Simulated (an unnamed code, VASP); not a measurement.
Two plane-wave programs on Ba

Contents of POSCAR:

```
Ba
1.0
   -2.4449561435      2.4449561435      2.2869093234
    2.4449561435     -2.4449561435      2.2869093234
    2.4449561435      2.4449561435     -2.2869093234
Ba
1
Direct
    0.0000000000      0.0000000000      0.0000000000
```

File INCAR.step1:

```
  PREC = Accurate
  ENCUT = 600
  ISMEAR = 0
  SIGMA = 0.1
  LREAL = F
  LASPH = T
  NELM = 60
  GGA = PE
  ALGO = Normal
  EDIFF = 1E-4
  LWAVE = T
  LCHARG = F
```

Contents of INCAR.step2:

```
  PREC = Accurate
  ENCUT = 600
  EDIFF = 1E-7
  ISMEAR = 0
  SIGMA = 0.1
  LREAL = F
  LASPH = T
  NELM = 60
  ALGO = Normal
  ISIF = 3
  LWAVE = F
  LCHARG = F
  METAGGA = R2SCAN
  LMIXTAU = T
  IBRION = 2
  NSW = 80
  EDIFFG = -0.01
  ISTART = 1
```

KPOINTS

```
Automatic mesh
0
Gamma
  12 12 12
```

Input for the unnamed code:

```yaml
crystal:
  lattice:
    - [-2.4449561435, 2.4449561435, 2.2869093234]
    - [2.4449561435, -2.4449561435, 2.2869093234]
    - [2.4449561435, 2.4449561435, -2.2869093234]
  atoms:
    - { symbol: Ba, position: [0.0, 0.0, 0.0] }
basis:
  ecutwfc: 500
kpoints:
  mp_grid: { grid: [12, 12, 12] }
hamiltonian:
  xc: r2scan
scf:
  occupations: { method: gaussian, width: 0.1 }
output:
  forces: true
  stress: true
  eigenvalues: true
relax:
  adjacent_minimum: "off"
  f_tol: 0.01
  max_steps: 60
  cell: { stress_tol: 0.1 }
```

Alike in both runs: task relaxation of cell and atoms; functional r2SCAN; k mesh 12 × 12 × 12; occupations gaussian, width 0.1 eV; no spin polarisation.

```csv
,VASP,unnamed code
version,VASP 6.6.1,unnamed code
potentials or method,"VASP PAW PBE potentials, release 64 (Ba_sv)","scalar-relativistic, plane waves, PAW"
plane-wave cutoff (eV),600,500
valence electrons in the cell,10,10
```

The unnamed code gave:

```
gap on the k mesh at the Fermi level, each at its own relaxed structure (eV)  : none
relaxed volume (Å³/atom)                                                      : 65.30
relaxed length of the cell vector where the two differ most in proportion (Å) : 4.394
```

Question: What did VASP give for the same quantities?

Answer: gap on the k mesh at the Fermi level, each at its own relaxed structure (eV): none; relaxed volume (Å³/atom): 65.60; relaxed length of the cell vector where the two differ most in proportion (Å): 4.400.

VASP's potentials were made for PBE, not for r2SCAN. A gap of «none» marks a metal or a gap that the smearing closes.

Spin-orbit coupling is off throughout. Noted on VASP's run: the volume moved by over 15 %.

How long it took:

- unnamed code: 109 s of wall time on 1 thread (processor not recorded), started by `dft run input.yaml --threads 1 --pin off --max-ram 1331MiB --backend cpu --events-out ev --progress --plain --runs-dir out`.

Each time is that of a single run on a host shared with other jobs, which can slow it. The unnamed code's time covers its whole relaxation, of 8 steps. The unnamed code was a development build. These times show the scale of the cost.
